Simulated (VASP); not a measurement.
# BAs in VASP: single point with PBE+D3(BJ)

Aim: the single point of BAs with PBE+D3(BJ).

Everything below comes from runs of VASP 6.6.1. Logs are shortened: lines on timing, memory, paths and dates and some standing lists are left out, and cuts for length are marked.

### 1 The cell of the first run

The cell holds a slab with vacuum, 8 atoms: a = 6.709 Å, b = 6.709 Å, c = 23.400 Å, α = 90.00°, β = 90.00°, γ = 120.00°.

### 2 Single point, PBE+D3(BJ)

Input file INCAR:

```
SYSTEM = BAs
ALGO     = Normal         ! electronic algorithm
DIPOL    = 0.5 0.5 0.687
EDIFF    = 1E-6           ! SCF threshold, eV
ENCUT    = 420            ! plane-wave cutoff, eV
GGA      = PE             ! functional
GGA_COMPAT= .FALSE.      
IDIPOL   = 3            
ISIF     = 2              ! what is computed and relaxed
ISMEAR   = 0              ! smearing method
IVDW     = 12             ! dispersion correction
LASPH    = .TRUE.         ! aspherical terms in the spheres
LCHARG   = .FALSE.        ! write CHGCAR
LDIPOL   = .TRUE.       
LREAL    = .FALSE.        ! projectors in reciprocal space
LWAVE    = .FALSE.        ! write WAVECAR
NBANDS   = 26             ! bands
NELM     = 120            ! most SCF steps
NELMDL   = -8           
PREC     = Accurate       ! precision mode
SIGMA    = 0.04           ! smearing width, eV
```

Input file KPOINTS:

```
k-points
0
G
  6 6 1
  0 0 0
```

Input file POSCAR:

```
BAs
1.0
   -0.0000000287      6.7093969672      0.0000000000
   -5.8105082033     -3.3546985084      0.0000000000
    0.0000000000      0.0000000000     23.4000000000
B As
4 4
Direct
    0.1666666667      0.3333333333      0.6872459002
    0.1667106281      0.8333238935      0.6872454819
    0.6666776452      0.3333131037      0.6871624296
    0.6666540362      0.8332788230      0.6872459827
    0.3333719163      0.1663193022      0.6868801221
    0.3333422780      0.6666444038      0.6850118090
    0.8336701819      0.1669993330      0.6868742664
    0.8329907369      0.6666200527      0.6868775061
```

Potentials or basis: VASP PAW PBE potentials, release 64 (B, As).

Command:

```
> cat potpaw_PBE.64/B/POTCAR potpaw_PBE.64/As/POTCAR > POTCAR
> mpirun -np 1 vasp_std > vasp.out
```

OUTCAR:

```text
SYSTEM = BAs
   EDIFF = 1E-6
   ENCUT = 420
   GGA = PE
   ISIF = 2
   ISMEAR = 0
   IVDW = 12
   LASPH = .TRUE.
   LREAL = .FALSE.
   NELM = 120
   NELMDL = -8
   PREC = Accurate
 IVDW          = 12

 ion  position               nearest neighbor table
   1  0.167  0.333  0.687-   7 1.93   6 1.94   5 1.94
   2  0.167  0.833  0.687-   5 1.93   6 1.94   8 1.94
   3  0.667  0.333  0.687-   5 1.94   7 1.94   8 1.94
   4  0.667  0.833  0.687-   8 1.93   6 1.94   7 1.94
   5  0.333  0.166  0.687-   2 1.93   3 1.94   1 1.94
   6  0.333  0.667  0.685-   1 1.94   2 1.94   4 1.94
   7  0.834  0.167  0.687-   1 1.93   3 1.94   4 1.94
   8  0.833  0.667  0.687-   4 1.93   3 1.94   2 1.94

  LATTYP: Found a hexagonal cell.
 ALAT       =     6.7093969672
 C/A-ratio  =     3.4876457772

  Lattice vectors:

 A1 = (  -0.0000000287,   6.7093969672,   0.0000000000)
 A2 = (  -5.8105082033,  -3.3546985084,   0.0000000000)
 A3 = (   0.0000000000,   0.0000000000,  23.4000000000)

Analysis of symmetry for initial positions (statically):
=====================================================================
 Subroutine PRICEL returns:
 Original cell was already a primitive cell.

 Routine SETGRP: Setting up the symmetry group for a
 hexagonal supercell.

 Subroutine GETGRP returns: Found  3 space group operations
 (whereof  1 operations were pure point group operations)
 out of a pool of 24 trial point group operations.

The static configuration has the point symmetry C_1 .
 The point group associated with its full space group is C_3 .

Analysis of symmetry for dynamics (positions and initial velocities):
=====================================================================
 Subroutine PRICEL returns:
 Original cell was already a primitive cell.

 Routine SETGRP: Setting up the symmetry group for a
 hexagonal supercell.

 Subroutine GETGRP returns: Found  3 space group operations
 (whereof  1 operations were pure point group operations)
 out of a pool of 24 trial point group operations.

The dynamic configuration has the point symmetry C_1 .
 The point group associated with its full space group is C_3 .

 Subroutine INISYM returns: Found  3 space group operations
 (whereof  1 operations are pure point group operations),
 and found     1 'primitive' translations

----------------------------------------------------------------------------------------

                                     Primitive cell

  volume of cell :     912.2491

  direct lattice vectors                    reciprocal lattice vectors
    -0.000000029  6.709396967  0.000000000    -0.086050993  0.149044691  0.000000000
    -5.810508203 -3.354698508  0.000000000    -0.172101985 -0.000000001  0.000000000
     0.000000000  0.000000000 23.400000000     0.000000000  0.000000000  0.042735043

  length of vectors
     6.709396967  6.709396967 23.400000000     0.172101985  0.172101985  0.042735043

  position of ions in fractional coordinates (direct lattice)
     0.166666667  0.333333333  0.687245900
     0.166710628  0.833323894  0.687245482
     0.666677645  0.333313104  0.687162430
     0.666654036  0.833278823  0.687245983
     0.333371916  0.166319302  0.686880122
     0.333342278  0.666644404  0.685011809
     0.833670182  0.166999333  0.686874266
     0.832990737  0.666620053  0.686877506

  ion indices of the primitive-cell ions
   primitive index   ion index
                 1           1
                 2           2
                 3           3
                 4           4
                 5           5
                 6           6
                 7           7
                 8           8

----------------------------------------------------------------------------------------

 KPOINTS: k-points

Automatic generation of k-mesh.
 Grid dimensions read from file:
 generate k-points for:    6    6    1

 Generating k-lattice:

  Cartesian coordinates                     Fractional coordinates (reciprocal lattice)
    -0.014341832  0.024840782  0.000000000     0.166666667  0.000000000  0.000000000
    -0.028683664 -0.000000000  0.000000000    -0.000000000  0.166666667  0.000000000
     0.000000000  0.000000000  0.042735043     0.000000000  0.000000000  1.000000000

  Length of vectors
     0.028683664  0.028683664  0.042735043

  Shift w.r.t. Gamma in fractional coordinates (k-lattice)
     0.000000000  0.000000000  0.000000000

 Subroutine IBZKPT returns following result:
 ===========================================

 Found      8 irreducible k-points:

 Following reciprocal coordinates:
            Coordinates               Weight
  0.000000  0.000000  0.000000      1.000000
  0.166667 -0.000000  0.000000      6.000000
  0.333333 -0.000000  0.000000      6.000000
  0.500000 -0.000000  0.000000      3.000000
  0.166667  0.166667  0.000000      6.000000
  0.333333  0.166667  0.000000      6.000000
 -0.333333  0.500000  0.000000      6.000000
  0.333333  0.333333  0.000000      2.000000
   k-points           NKPTS =      8   k-points in BZ     NKDIM =      8   number of bands    NBANDS=     26
   number of dos      NEDOS =    301   number of ions     NIONS =      8
   total plane-waves  NPLWV = 368640
   dimension x,y,z NGX =    48 NGY =   48 NGZ =  160
   dimension x,y,z NGXF=    96 NGYF=   96 NGZF=  320
   ions per type =               4   4
   NGX,Y,Z   is equivalent  to a cutoff of  11.89, 11.89, 11.37 a.u.
   NGXF,Y,Z  is equivalent  to a cutoff of  23.79, 23.79, 22.73 a.u.
 SYSTEM =  BAs
   PREC   = accura    normal or accurate (medium, high low for compatibility)
   ISTART =      0    job   : 0-new  1-cont  2-samecut
   ICHARG =      2    charge: 1-file 2-atom 10-const
   ISPIN  =      1    spin polarized calculation?
   LNONCOLLINEAR =      F non collinear calculations
   LSORBIT =      F    spin-orbit coupling
   LASPH  =      T    aspherical Exc in radial PAW
   ENCUT  =  420.0 eV  30.87 Ry    5.56 a.u.  11.21 11.21 39.10*2*pi/ulx,y,z
   NELM   =    120;   NELMIN=  2; NELMDL= -8     # of ELM steps
   EDIFF  = 0.1E-05   stopping-criterion for ELM
   LREAL  =      F    real-space projection
   EDIFFG = 0.1E-04   stopping-criterion for IOM
   NSW    =      0    number of steps for IOM
   IBRION =     -1    ionic relax: 0-MD 1-quasi-New 2-CG
   NFREE  =      0    steps in history (QN), initial steepest desc. (CG)
   ISIF   =      2    stress and relaxation
   ISYM   =      2    0-nonsym 1-usesym 2-fastsym
   POTIM  = 0.5000    time-step for ionic-motion
   TEBEG  =    0.0;   TEEND  =   0.0 temperature during run
   PSTRESS=    0.0 pullay stress
   NELECT =      32.0000    total number of electrons
   NUPDOWN=      -1.0000    fix difference up-down
   EMIN   =  10.00;   EMAX   =-10.00  energy-range for DOS
   EFERMI =   0.00;   METHOD = LEGACY
   ISMEAR =     0;   SIGMA  =   0.04  broadening in eV -4-tet -1-fermi 0-gaus
   EFERMI_NEDOS =   21; number of points for ismear=-14 and -15
   IALGO  =     38    algorithm
   IMIX   =      4    mixing-type and parameters
     AMIX     =   0.40;   BMIX     =  1.00
     AMIX_MAG =   1.60;   BMIX_MAG =  1.00
  volume/ion in A,a.u.               =     114.03       769.52
  Fermi-wavevector in a.u.,A,eV,Ry     =   0.535904  1.012712  3.907499  0.287193
  Thomas-Fermi vector in A             =   1.560980
   LORBIT       =      0    0 simple, 1 ext, 2 COOP (PROOUT), +10 PAW based schemes
   GGA     = PE    functional components
   LHFCALC =     F    Hartree Fock is set to
   AEXX    =    0.0000 exact exchange contribution
   IVDW    =    12    specifies the selected vdW correction
   LEPSILON=     F    determine dielectric tensor
   LRPA    =     F    only Hartree local field effects (RPA)
 non-spin polarized calculation
 Gauss-broadening in eV      SIGMA  =   0.04
  energy-cutoff  :      420.00
  volume of cell :      912.25
 maximum number of plane-waves:     17887
 NGX is ok and might be reduce to    48
   NGX = 23   NGY = 23   NGZ = 79

 dipolmoment           0.000000      0.000000     -0.000006 electrons x Angstroem

 number of electron      32.0000002 magnetization

 dipolmoment           0.000000      0.000000      0.003614 electrons x Angstroem

 Free energy of the ion-electron system (eV)
  ---------------------------------------------------
  ext. energy  EPLUGINS =         0.00000000
  ---------------------------------------------------
  free energy    TOTEN  =       -42.52426652 eV

  energy without entropy =      -42.52426652  energy(sigma->0) =      -42.52426652

 E-fermi :  -3.3786     XC(G=0):  -1.8559

 val. band max:       -3.5918260792   @ k =   0.3333   0.3333   0.0000
 cond. band min:      -2.8597141510   @ k =   0.3333   0.3333   0.0000
 fundamental gap:      0.7321119282
 Fermi energy:        -3.3785585487

 k-point     1 :       0.0000    0.0000    0.0000
  band No.  band energies     occupation
      1     -17.5440      2.00000
      2     -15.0723      2.00000
      3     -15.0722      2.00000
      4     -15.0700      2.00000
      5     -11.9004      2.00000
      6     -11.8984      2.00000
[... 18 lines left out ...]
     25       1.0112      0.00000
     26       1.3136      0.00000

 k-point     2 :       0.1667   -0.0000    0.0000
  band No.  band energies     occupation
      1     -17.4456      2.00000
      2     -15.4117      2.00000
      3     -15.1133      2.00000
      4     -15.1084      2.00000
      5     -11.7138      2.00000
      6     -11.7080      2.00000
[... 18 lines left out ...]
     25       1.1309      0.00000
[... 144 lines left out ...]
     25       1.6612      0.00000
     26       1.9632      0.00000

 k-point     8 :       0.3333    0.3333    0.0000
  band No.  band energies     occupation
      1     -16.4078      2.00000
      2     -16.4065      2.00000
      3     -16.4046      2.00000
      4     -14.5534      2.00000
      5     -11.5480      2.00000
      6      -9.6905      2.00000
[... 18 lines left out ...]
     25       1.4593      0.00000
     26       1.4684      0.00000

------------------------ aborting loop because EDIFF is reached ----------------------------------------

 vacuum level on the upper side and lower side of the slab       (xc-potential included)         0.002        -0.015

 Edisp (eV)   -1.06276

 E8    (eV) :    -0.4509

  FORCE on cell =-STRESS in cart. coord.  units (eV):
  Direction    XX          YY          ZZ          XY          YZ          ZX
  --------------------------------------------------------------------------------------
  -------------------------------------------------------------------------------------
  Total       3.30335     3.30335    -0.02889     0.00000    -0.00000     0.00000
  in kB       5.80165     5.80165    -0.05073     0.00000    -0.00000     0.00000
  external pressure =        3.85 kB  Pullay stress =        0.00 kB

 VOLUME and BASIS-vectors are now :
 -----------------------------------------------------------------------------
  energy-cutoff  :      420.00
  volume of cell :      912.25
      direct lattice vectors                 reciprocal lattice vectors
    -0.000000029  6.709396967  0.000000000    -0.086050993  0.149044691  0.000000000
    -5.810508203 -3.354698508  0.000000000    -0.172101985 -0.000000001  0.000000000
     0.000000000  0.000000000 23.400000000     0.000000000  0.000000000  0.042735043

 POSITION                                       TOTAL-FORCE (eV/Angst)
 -----------------------------------------------------------------------------------
     -1.93684     -0.00000     16.08155        -0.003744      0.050281     -0.023215
     -4.84204     -1.67702     16.08154         0.045416     -0.021898     -0.023215
     -1.93672      3.35484     16.07960        -0.000000      0.000000     -0.011330
     -4.84177      1.67745     16.08156        -0.041673     -0.028383     -0.023215
     -0.96640      1.67877     16.07299        -0.048400     -0.036207      0.011257
     -3.87354      0.00013     16.02928        -0.000000     -0.000000      0.047205
     -0.97035      5.03319     16.07286         0.055556     -0.023812      0.011257
     -3.87340      3.35256     16.07293        -0.007156      0.060019      0.011257
 -----------------------------------------------------------------------------------
    total drift:                                0.002800      0.004610      0.000204

  FREE ENERGIE OF THE ION-ELECTRON SYSTEM (eV)
  ---------------------------------------------------
  free  energy   TOTEN  =       -43.5870305577 eV

  energy  without entropy=      -43.5870305577  energy(sigma->0) =      -43.58703056

 vacuum level on the upper side and lower side of the slab         1.268         1.251
```

It took 6.2 min on 1 thread of Oxide Virtual Turin-like, shared host; peak memory 0.75 GiB.

Results:

```yaml
Free_energy: -43.5870 eV
Largest_force: 0.061 eV/Å
Band_gap_on_the_k_mesh: 0.73 eV
Dispersion_energy_per_atom: -0.133 eV
```

Forces in eV/Å, atoms in the order of the input:
```
B   -0.004  0.050 -0.023
B    0.045 -0.022 -0.023
B    0.000  0.000 -0.011
B   -0.042 -0.028 -0.023
As  -0.048 -0.036  0.011
As   0.000  0.000  0.047
As   0.056 -0.024  0.011
As  -0.007  0.060  0.011
```

Caveat: semilocal functionals underestimate gaps, and a narrow one can read as zero.
